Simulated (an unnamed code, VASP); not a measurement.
## One calculation of CoO, two programs

The input INCAR:

```
SYSTEM = CoO
PREC     = Accurate       ! precision mode
ENCUT    = 600            ! plane-wave cutoff, eV
EDIFF    = 1E-6           ! SCF threshold, eV
ISMEAR   = -1             ! smearing method
SIGMA    = 0.05           ! smearing width, eV
LREAL    = .False.        ! projectors in reciprocal space
LASPH    = .True.         ! aspherical terms in the spheres
NELM     = 150            ! most SCF steps
ALGO     = Normal         ! electronic algorithm
ISIF     = 3              ! what is computed and relaxed
LWAVE    = .False.        ! write WAVECAR
LCHARG   = .False.        ! write CHGCAR
ISPIN    = 2              ! spin polarisation
MAGMOM   = 2 0            ! initial moments
LORBIT   = 11             ! projections on sites
LMAXMIX  = 4              ! l up to which the mixer works
IBRION   = 2              ! ionic algorithm
NSW      = 60             ! ionic steps
EDIFFG   = -0.01          ! ionic threshold
```

Contents of KPOINTS:

```
regular mesh
0
Gamma
  10 10 10
  0 0 0
```

File POSCAR:

```
CoO
1.0
    0.0000000000      2.3436418400      2.3436418400
    2.3436418400      0.0000000000      2.3436418400
    2.3436418400      2.3436418400      0.0000000000
Co O
1 1
Direct
    0.0000000000      0.0000000000      0.0000000000
    0.2500000000      0.2500000000      0.2500000000
```

The input input.yaml:

```yaml
crystal:
  lattice:
    - [0.0, 2.34364184, 2.34364184]
    - [2.34364184, 0.0, 2.34364184]
    - [2.34364184, 2.34364184, 0.0]
  atoms:
    - { symbol: Co, position: [0.0, 0.0, 0.0], spin: 2.0 }
    - { symbol: O, position: [0.25, 0.25, 0.25] }
hamiltonian:
  xc: lda
  pseudopotentials: { kind: paw }
magnetization:
  spin_polarized: true
kpoints:
  mp_grid: { grid: [10, 10, 10] }
scf:
  occupations: { method: fermi_dirac, width: 0.05 }
output:
  forces: true
  stress: true
  eigenvalues: true
  write_density: true
  write_potential: true
  elf: true
  volumetric_format: npy
relax:
  f_tol: 0.01
  max_steps: 40
  cell: { stress_tol: 0.05 }
```

Alike in both runs: task relaxation of cell and atoms; functional LDA; k mesh 10 × 10 × 10; occupations fermi-dirac, width 0.05 eV; collinear spin.

```csv
,VASP,unnamed code
version,VASP 6.6.1,unnamed code
potentials or method,"VASP PAW LDA potentials, release 64 (Co, O)",unnamed-code PAW
plane-wave cutoff (eV),600,420
valence electrons in the cell,15,23
```

The unnamed code gave:

| Property | Result |
| --- | --- |
| gap on the k mesh at the Fermi level, each at its own relaxed structure (eV) | none |
| net moment per atom (μB) | 0.81 |
| size of the moment on the site where the two differ most (μB) | 1.32 |
| relaxed volume (Å³/atom) | 9.83 |
| relaxed length of the cell vector where the two differ most in proportion (Å) | 3.029 |

Question: Which values does VASP return?

Answer: gap on the k mesh at the Fermi level, each at its own relaxed structure (eV): none; net moment per atom (μB): 0.79; size of the moment on the site where the two differ most (μB): 1.38; relaxed volume (Å³/atom): 9.83; relaxed length of the cell vector where the two differ most in proportion (Å): 3.030.

LDA's correlation is that of Perdew and Zunger in VASP and of Perdew and Wang (1992) in the unnamed code. Site moments also hang on the region over which each program counts them. A gap of «none» marks a metal or a gap that the smearing closes. VASP's potentials hold 15 valence electrons a cell and the unnamed code's 23, so a difference there can come from the potentials and not from the codes.

Noted on VASP's run: the volume moved by over 15 %. Noted on the unnamed code's run: Pulay correction over one GPa; the volume moved by over 15 %; the plane-wave basis is chosen anew once the cell has moved, so the energies of steps on either side of that aren't comparable.

How long it took:

- unnamed code: 40 s of wall time on 2 threads of an Intel Xeon at 2.7 GHz, started by `dft run input.yaml --threads 2 --pin off --max-ram 5632MiB --backend cpu --events-out ev --progress --plain --runs-dir out`.

Each time is that of a single run on a host shared with other jobs, which can slow it. The unnamed code's time covers its whole relaxation, of 8 steps. The unnamed code was a development build. These times show the scale of the cost.
